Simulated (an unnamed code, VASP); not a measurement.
# Two plane-wave programs on In2Sb

```
CELL_PARAMETERS angstrom
5.25300 0.00000 0.00000
-2.62650 4.54923 0.00000
0.00000 0.00000 6.35061
ATOMIC_POSITIONS crystal
In 0.66667 0.33333 0.25000
In 0.33333 0.66667 0.75000
In 0.00000 0.00000 0.50000
In 0.00000 0.00000 0.00000
Sb 0.66667 0.33333 0.75000
Sb 0.33333 0.66667 0.25000
```

Change from the starting cell: strain -0.030 along x and y, -0.015 along z, atoms carried along.

Alike in both runs: task single point; functional r2SCAN; k mesh 12 × 12 × 8; occupations gaussian, width 0.15 eV; no spin polarisation.

```csv
,VASP,unnamed code
version,VASP 6.6.1,unnamed code
potentials or method,"VASP PAW PBE potentials, release 64 (In_d, Sb)","scalar-relativistic, plane waves, PAW"
plane-wave cutoff (eV),550,500
valence electrons in the cell,62,82
```

```csv
,VASP,unnamed code,unnamed code less VASP
gap on the k mesh at the Fermi level (eV),none,none,-
pressure (GPa),4.0,4.1,+0.01
"traceless stress, the component that is largest in VASP (GPa)",-1.22,-1.22,+0.006
```

VASP's potentials were made for PBE, not for r2SCAN. A gap of «none» marks a metal or a gap that the smearing closes. The functional is the same, so the differences come from potentials, cutoffs and numerics. VASP's potentials hold 62 valence electrons a cell and the unnamed code's 82, so a difference there can come from the potentials and not from the codes.

Neither program's run includes spin-orbit coupling.

Time and hardware:

|  | VASP | unnamed code |
| --- | --- | --- |
| wall time | not given | 31 s |
| run on | 1 core | 2 threads |
| processor | virtual AMD Turin | AMD EPYC 7R43 (Zen 3) |
| launch command | `mpirun -np 1 vasp_std > vasp.out` | `dft run input.yaml --threads 2 --pin off --max-ram 5120MiB --backend cpu --events-out ev --progress --plain --runs-dir out` |

Each run was timed once on a shared host, so it is rough. A time includes anything else that the run computed. The unnamed code was a development build.
